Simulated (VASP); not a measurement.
# AlCo (P4/mmm) in VASP: single point with PBE

Aim: the single point of AlCo with PBE.

All numbers are computed with VASP 6.6.1; they aren't measurements. Logs are shortened: lines on timing, memory, paths and dates and some standing lists are left out, and cuts for length are marked.

### 1 The cell of the first run

Symmetry: P4/mmm, No. 123, tetragonal system. Conventional cell: a = 2.852 Å, b = 2.852 Å, c = 3.101 Å, α = 90.00°, β = 90.00°, γ = 90.00°. Within 3.4 Å of Al (site symmetry 4/mmm) lie 8 Co at 2.54 Å and 6 Al at 2.85 to 3.10 Å. Co (site symmetry 4/mmm) has 8 Al at 2.54 Å and 6 Co at 2.85 to 3.10 Å within 3.4 Å.

### 2 Single point, PBE (strain +0.0875 x Voigt [1, 0, 0, 0, 0, 0])

INCAR

```
PREC = Accurate
ENCUT = 520
EDIFF = 1E-7
ISMEAR = 0
SIGMA = 0.15
LREAL = F
LASPH = T
NELM = 80
ALGO = Fast
ISIF = 2
LWAVE = F
LCHARG = F
GGA = PE
NBANDS = 13
```

KPOINTS

```
Automatic mesh
0
Gamma
  22 22 22
```

POSCAR

```
AlCo
1.0
    3.1014438702      0.0000000000      0.0000000000
    0.0000000000      2.8519024094      0.0000000000
    0.0000000000      0.0000000000      2.8519024094
Al Co
1 1
Direct
    0.0000000000      0.0000000000      0.0000000000
    0.5000000000      0.5000000000      0.5000000000
```

Potentials or basis: VASP PAW PBE potentials, release 64 (Al, Co).

Run with:

```console
> cat potpaw_PBE.64/Al/POTCAR potpaw_PBE.64/Co/POTCAR > POTCAR
> mpirun -np 1 vasp_std > vasp.out
```

OUTCAR:

```text
PREC = Accurate
   ENCUT = 520
   EDIFF = 1E-7
   ISMEAR = 0
   LREAL = F
   LASPH = T
   NELM = 80
   ISIF = 2
   GGA = PE

 ion  position               nearest neighbor table
   1  0.000  0.000  0.000-   2 2.54   2 2.54   2 2.54   2 2.54   2 2.54   2 2.54   2 2.54   2 2.54

   2  0.500  0.500  0.500-   1 2.54   1 2.54   1 2.54   1 2.54   1 2.54   1 2.54   1 2.54   1 2.54

  LATTYP: Found a simple tetragonal cell.
 ALAT       =     2.8519024094
 C/A-ratio  =     1.0875000000

  Lattice vectors:

 A1 = (   0.0000000000,   2.8519024094,   0.0000000000)
 A2 = (   0.0000000000,   0.0000000000,   2.8519024094)
 A3 = (   3.1014438702,   0.0000000000,   0.0000000000)

Analysis of symmetry for initial positions (statically):
=====================================================================
 Subroutine PRICEL returns:
 Original cell was already a primitive cell.

 Routine SETGRP: Setting up the symmetry group for a
 simple tetragonal supercell.

 Subroutine GETGRP returns: Found 16 space group operations
 (whereof 16 operations were pure point group operations)
 out of a pool of 16 trial point group operations.

The static configuration has the point symmetry D_4h.

Analysis of symmetry for dynamics (positions and initial velocities):
=====================================================================
 Subroutine PRICEL returns:
 Original cell was already a primitive cell.

 Routine SETGRP: Setting up the symmetry group for a
 simple tetragonal supercell.

 Subroutine GETGRP returns: Found 16 space group operations
 (whereof 16 operations were pure point group operations)
 out of a pool of 16 trial point group operations.

The dynamic configuration has the point symmetry D_4h.

 Subroutine INISYM returns: Found 16 space group operations
 (whereof 16 operations are pure point group operations),
 and found     1 'primitive' translations

----------------------------------------------------------------------------------------

                                     Primitive cell

  volume of cell :      25.2251

  direct lattice vectors                    reciprocal lattice vectors
     3.101443870  0.000000000  0.000000000     0.322430468  0.000000000  0.000000000
     0.000000000  2.851902409  0.000000000     0.000000000  0.350643134  0.000000000
     0.000000000  0.000000000  2.851902409     0.000000000  0.000000000  0.350643134

  length of vectors
[... 92 lines left out ...]
   PSTRESS=    0.0 pullay stress
   NELECT =      12.0000    total number of electrons
   NUPDOWN=      -1.0000    fix difference up-down
   EMIN   =  10.00;   EMAX   =-10.00  energy-range for DOS
   EFERMI =   0.00;   METHOD = LEGACY
   ISMEAR =     0;   SIGMA  =   0.15  broadening in eV -4-tet -1-fermi 0-gaus
   EFERMI_NEDOS =   21; number of points for ismear=-14 and -15
   IALGO  =     68    algorithm
   IMIX   =      4    mixing-type and parameters
     AMIX     =   0.40;   BMIX     =  1.00
     AMIX_MAG =   1.60;   BMIX_MAG =  1.00
  volume/ion in A,a.u.               =      12.61        85.11
  Fermi-wavevector in a.u.,A,eV,Ry     =   1.277980  2.415033 22.221493  1.633234
  Thomas-Fermi vector in A             =   2.410549
   LORBIT       =      0    0 simple, 1 ext, 2 COOP (PROOUT), +10 PAW based schemes
   GGA     = PE    functional components
   LHFCALC =     F    Hartree Fock is set to
   AEXX    =    0.0000 exact exchange contribution
   IVDW    =     0    specifies the selected vdW correction
   LEPSILON=     F    determine dielectric tensor
   LRPA    =     F    only Hartree local field effects (RPA)
 non-spin polarized calculation
 RMM-DIIS sequential band-by-band and
 Gauss-broadening in eV      SIGMA  =   0.15
  energy-cutoff  :      520.00
  volume of cell :       25.23
 maximum number of plane-waves:       712
 NGX is ok and might be reduce to    24
   NGX = 11   NGY = 11   NGZ = 11

 number of electron      11.9999998 magnetization

 Free energy of the ion-electron system (eV)
  ---------------------------------------------------
  ext. energy  EPLUGINS =         0.00000000
  ---------------------------------------------------
  free energy    TOTEN  =       -11.87486252 eV

  energy without entropy =      -11.86234446  energy(sigma->0) =      -11.86860349

 E-fermi :   9.3163     XC(G=0): -11.8537

 val. band max:        9.3138724240   @ k =   0.5000   0.3636   0.1818
 cond. band min:       9.3164598766   @ k =   0.4091   0.5000   0.0455
 fundamental gap:      0.0025874526
 Fermi energy:         9.3163482415

 k-point     1 :       0.0000    0.0000    0.0000
  band No.  band energies     occupation
      1      -1.0464      2.00000
      2       6.8102      2.00000
      3       6.9336      2.00000
      4       8.6725      2.00000
      5       8.6725      2.00000
      6       8.9089      1.99988
      7      13.2142      0.00000
      8      15.9911      0.00000
      9      15.9911      0.00000
     10      17.2721      0.00000
     11      18.1366      0.00000
     12      23.3158      0.00000
     13      29.5454      0.00000
[... 354 lines left out ...]
  band No.  band energies     occupation
      1       2.3845      2.00000
      2       3.1362      2.00000
      3       7.3240      2.00000
      4       8.0941      2.00000
      5       8.1159      2.00000
      6       8.9498      1.99945
      7       9.1866      1.77886
      8      17.5488      0.00000
      9      19.9546      0.00000
     10      20.4164      0.00000
     11      20.4719      0.00000
     12      20.4828      0.00000
     13      23.6454      0.00000

 [... further k-points ...]

------------------------ aborting loop because EDIFF is reached ----------------------------------------

  FORCE on cell =-STRESS in cart. coord.  units (eV):
  Direction    XX          YY          ZZ          XY          YZ          ZX
  --------------------------------------------------------------------------------------
  -------------------------------------------------------------------------------------
  Total       -2.6131106     -1.5138558     -1.5138558      0.0000000      0.0000000     -0.0000000
  in kB     -165.9721135    -96.1527777    -96.1527777      0.0000000      0.0000000     -0.0000000
  external PRESSURE =    -119.4258896 kB  Pullay stress =       0.0000000 kB

 VOLUME and BASIS-vectors are now :
 -----------------------------------------------------------------------------
  energy-cutoff  :      520.00
  volume of cell :       25.23
      direct lattice vectors                 reciprocal lattice vectors
     3.101443870  0.000000000  0.000000000     0.322430468  0.000000000  0.000000000
     0.000000000  2.851902409  0.000000000     0.000000000  0.350643134  0.000000000
     0.000000000  0.000000000  2.851902409     0.000000000  0.000000000  0.350643134

 POSITION                                       TOTAL-FORCE (eV/Angst)
 -----------------------------------------------------------------------------------
      0.00000      0.00000      0.00000         0.000000      0.000000      0.000000
      1.55072      1.42595      1.42595         0.000000      0.000000      0.000000
 -----------------------------------------------------------------------------------
    total drift:                                0.000000     -0.000000     -0.000000

  FREE ENERGIE OF THE ION-ELECTRON SYSTEM (eV)
  ---------------------------------------------------
  free  energy   TOTEN  =       -11.8748625206 eV

  energy  without entropy=      -11.8623444639  energy(sigma->0) =      -11.86860349
```

stdout:

```text
POSCAR found type information on POSCAR AlCo
 POSCAR found :  2 types and       2 ions
 scaLAPACK will be used
 LDA part: xc-table for (Slater+PW92), standard interpolation
 POSCAR, INCAR and KPOINTS ok, starting setup
 FFT: planning ... GRIDC
 FFT: planning ... GRID_SOFT
 FFT: planning ... GRID
 WAVECAR not read
 entering main loop
WARNING in EDDRMM: call to ZHEGV failed, returncode =   8  4     12
WARNING in EDDRMM: call to ZHEGV failed, returncode =   8  4     12
```

Run time: 4.1 min. Hardware: 1 thread of Intel Xeon Platinum 8259CL at 2.50GHz (Skylake/Cascade Lake), shared host; peak memory 0.43 GiB.

Results:

```
Free energy            : -11.8749 eV
Pressure               : -11.9 GPa
Band gap on the k mesh : zero (bands 6 and 7 overlap by 2.61 eV)
```

Stress tensor (GPa, compression positive):
```
-16.60   0.00   0.00
  0.00  -9.62   0.00
  0.00   0.00  -9.62
```

Levels at points of the mesh, in eV from the Fermi level:
```
           k point  band 3  band 4  band 5  band 6  band 7  band 8  band 9  band 10
(0.00, 0.00, 0.00)   -2.38   -0.64   -0.64   -0.41    3.90    6.67    6.67     7.96
(0.50, 0.00, 0.00)   -2.00   -1.20   -1.20   -0.35   -0.13    8.46   11.04    11.04
(0.00, 0.50, 0.00)   -1.89   -1.71   -1.18   -0.52    0.52    8.23    8.69     9.77
(0.50, 0.50, 0.00)   -2.62   -2.27   -1.06   -1.00   -0.17    2.18    2.89    12.65
(0.00, 0.50, 0.50)   -1.99   -1.99   -1.40   -1.40    0.10    2.83    3.56    10.77
(0.50, 0.50, 0.50)   -3.36   -0.15    0.12    2.41    2.65    2.65    3.52     4.72
```

Caveat: the cell differs from its parent crystal (strain +0.0875 x Voigt [1, 0, 0, 0, 0, 0]); the stress differs along the axes, from -17 to -10 GPa; the run has no spin polarisation. Spin polarisation is off, so any magnetic state and its effect on volume and gap are missing.
